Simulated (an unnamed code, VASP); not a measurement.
## BeAl in VASP and in the unnamed code

```xyz
2
Lattice="-2.7296 0.0462 2.8638 -0.0302 2.7020 2.8798 -2.6758 2.6322 0.1000" Properties=species:S:1:pos:R:3 pbc="T T T"
Al   -3.8654    4.7479    3.8335
Be   -5.5483    6.4032    4.9344
```

Alike in both runs: task single point; functional PBE; k mesh 3 × 3 × 3; no spin polarisation.

```csv
,VASP,unnamed code
version,VASP 6.6.1,unnamed-code development build
potentials or method,"VASP PAW PBE potentials, release 64 (Al, Be)",plane waves with PAW files of the unnamed code's default generated set
plane-wave cutoff (eV),600,420
occupations,"fermi-dirac, width 0.15 eV",fermi-dirac
```

VASP gave:

- pressure (GPa): 14.3
- traceless stress, the component that is largest in VASP (GPa): -22.44
- rms of the force components (eV/Å): 5.731

Question: What did the unnamed code give for the same quantities?

Answer: Pressure (GPa): 14.3; traceless stress, the component that is largest in VASP (GPa): -22.39; rms of the force components (eV/Å): 5.721.

Atom by atom the forces differ by 0.010 eV/Å (rms over components). The unnamed code's warnings: cutoff auto derived.

The k mesh is coarse, so the values compare programs but aren't converged.
